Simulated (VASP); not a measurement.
Here is a VASP 6.6.1 calculation.

Contents of INCAR:

```
SYSTEM = H7C16O
PREC = Accurate
ENCUT = 520
EDIFF = 1E-7
ISMEAR = -1
SIGMA = 0.05
LREAL = Auto
LASPH = .True.
NELM = 150
ALGO = Normal
ISIF = 2
LWAVE = .False.
LCHARG = .False.
ISPIN = 2
MAGMOM = 0 0 0 0 0 0 0 0 0 0 0 0 0 0 0 0 0 0 0 0.3 0 0 0 0
LORBIT = 11
GGA = PE
NBANDS = 60
```

File KPOINTS:

```
regular mesh
0
Gamma
  2 2 1
  0 0 0
```

File POSCAR:

```
H7C16O
1.0
    5.0487420000      0.0000000000      0.0000000000
    2.5243710000      4.3723390000      0.0000000000
    0.0000000000      0.0000000000     15.7764260000
H C O
7 16 1
Direct
    0.1666721879      0.1666613682      0.0633857123
    0.6666779319      0.1666613682      0.0633857123
    0.1666715721      0.6666683439      0.0633857123
    0.6666575092      0.6666683439      0.0633857123
    0.4615112387      0.0796827510      0.3779499869
   -0.0026261902      0.5628566312      0.3682392958
    0.3165589900      0.7157724961      0.4050093475
    0.1666721879      0.1666613682      0.1331099959
    0.6666779319      0.1666613682      0.1331099959
    0.1666715721      0.6666683439      0.1331099959
    0.6666575092      0.6666683439      0.1331099959
   -0.1666613682      0.3333227364      0.1657726535
    0.3333443758      0.3333227364      0.1657726535
   -0.1666619840      0.8333297121      0.1657726535
    0.3333437600      0.8333297121      0.1657726535
   -0.1507576770      0.3346721286      0.2707393931
    0.3332814509      0.3345577733      0.2696301431
   -0.1554163197      0.8397564782      0.2676588474
    0.3261212408      0.8617584318      0.2722606502
    0.0046674668      0.0085309030      0.2917200638
    0.4971546014      0.0218647273      0.3037570106
    0.0152162838      0.5045125732      0.3014370935
    0.4936713549      0.5250736505      0.2935709266
    0.5035433340      0.5339704904      0.3867606009
```

Potentials or basis: VASP PAW PBE potentials, release 64 (H, C, O).

Launch:

```console
$ cat potpaw_PBE.64/H/POTCAR potpaw_PBE.64/C/POTCAR potpaw_PBE.64/O/POTCAR > POTCAR
$ mpirun -np 1 vasp_std > vasp.out
```

Estimate the largest force.

4.159 eV/Å.

Estimate the net moment.

1.00 μB per cell.

Estimate the site moments.

H +0.00, +0.01, -0.00 (each value once); C -0.00, +0.01, +0.05, +0.00, +0.04, +0.06, -0.01, +0.37, +0.02 (each value once); O +0.02 μB.

Forces in eV/Å, atoms in the order of the input:
```
H    0.000  0.029 -0.284
H    0.047  0.054 -0.207
H    0.068  0.035 -0.202
H   -0.014  0.011 -0.240
H    0.401 -1.400 -1.971
H   -0.331 -1.123  0.738
H   -0.073  0.080  0.044
C    0.010 -0.034  1.210
C   -0.038  0.017  1.828
C    0.014 -0.038  1.934
C   -0.007  0.002  1.885
C    0.820  0.187 -0.524
C   -0.212 -0.096  0.035
C    0.026  0.273 -0.432
C    0.562  1.104 -0.736
C   -1.873  2.102 -1.119
C    2.217  2.312 -2.653
C   -1.446  0.292 -0.040
C    0.717 -2.335 -2.640
C   -0.883  0.405  0.254
C    0.711 -0.804  0.829
C   -1.369  1.488 -1.208
C    0.731 -1.800  3.041
O   -0.079 -0.760  0.458
```

Caveat: the k points lie up to 0.72 Å⁻¹ apart; there is no dipole correction, which matters where the two faces differ.

Cost: the PBE single point behind this (24 atoms in its input) took 4.6 min of wall time on one MPI rank of AMD EPYC 9R45 (Zen 5). The host was shared with other jobs, which can slow a run.
